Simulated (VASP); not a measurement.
**La2O: single point with PBE**

La2O:

```xyz
3
Lattice="4.8836 0.0000 0.0000 -2.4418 4.2293 0.0000 0.0000 0.0000 3.4567" Properties=species:S:1:pos:R:3 pbc="T T T"
La    0.0000    2.8195    0.0000
La    2.4418    1.4098    0.0000
O     0.0000    0.0000    0.0000
```

The cell was generated, and may not be a known phase.

```yaml
Program: VASP 6.6.1
Task: single point
Functional: PBE
Potentials_or_basis: VASP PAW PBE potentials, release 64 (La, O)
Cutoff: 600 eV
k_mesh: 5 × 5 × 6
Occupations: gaussian, width 0.2 eV
Spin: no spin polarisation
Dipole_correction: no
Further_INCAR_settings: ALGO = Normal; EDIFF = 1e-06; NBANDS = 21
```

```yaml
Pressure: -0.6 GPa
Band_gap_on_the_k_mesh: zero (bands 14 and 15 overlap by 1.35 eV)
```

Stress tensor (GPa, compression positive):
```
-0.85  0.00  0.00
 0.00 -0.85  0.00
 0.00  0.00 -0.02
```

Levels at points of the mesh, in eV from the Fermi level:
| k point | band 12 | band 13 | band 14 | band 15 | band 16 | band 17 |
| --- | --- | --- | --- | --- | --- | --- |
| (0.00, 0.00, 0.00) | -2.34 | -1.92 | 0.87 | 1.21 | 1.28 | 1.28 |
| (0.00, 0.00, 0.50) | -3.02 | -1.56 | -1.56 | 1.06 | 1.06 | 1.08 |

Wall time 50 s on 1 thread of Intel Xeon 8481C (shared host), peak memory 0.23 GiB.

Caveat: spin-orbit coupling is left out, which moves the levels of the heavy elements.
